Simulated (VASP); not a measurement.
GaMo2, 3 atoms in the cell. The structure is hexagonal, space group P6/mmm (No. 191). The conventional cell has a = 4.537 Å, b = 4.537 Å, c = 2.701 Å, α = 90.00°, β = 90.00°, γ = 120.00°. Within 3.6 Å of Ga (site symmetry 6/mmm) lie 2 Ga at 2.70 Å and 12 Mo at 2.95 Å. Within 3.5 Å of Mo (site symmetry -6m2) lie 5 Mo at 2.62 to 2.70 Å and 6 Ga at 2.95 Å. 

* Program: VASP 6.6.1
* Task: single point
* Functional: PBE
* Potentials or basis: VASP PAW PBE potentials, release 64 (Ga_d, Mo_sv)
* Cutoff: 500 eV
* k mesh: 6 × 6 × 4
* Occupations: gaussian, width 0.1 eV
* Spin: no spin polarisation
* Dipole correction: no
* Further INCAR settings: ALGO = Normal; EDIFF = 1e-06; NBANDS = 28

Potentials or basis: VASP PAW PBE potentials, release 64 (Ga_d, Mo_sv).

The run is started by

```bash
$ cat potpaw_PBE.64/Ga_d/POTCAR potpaw_PBE.64/Mo_sv/POTCAR > POTCAR
$ mpirun -np 1 vasp_std > vasp.out
```

Hardware: 1 thread of Intel Xeon 8481C, on a shared host.

Problem. Estimate the wall time of this run.

Solution. Run time: 23 s on 1 thread of Intel Xeon 8481C, on a shared host, peak memory 0.17 GiB. Counts: scf iterations 12, k points 21.
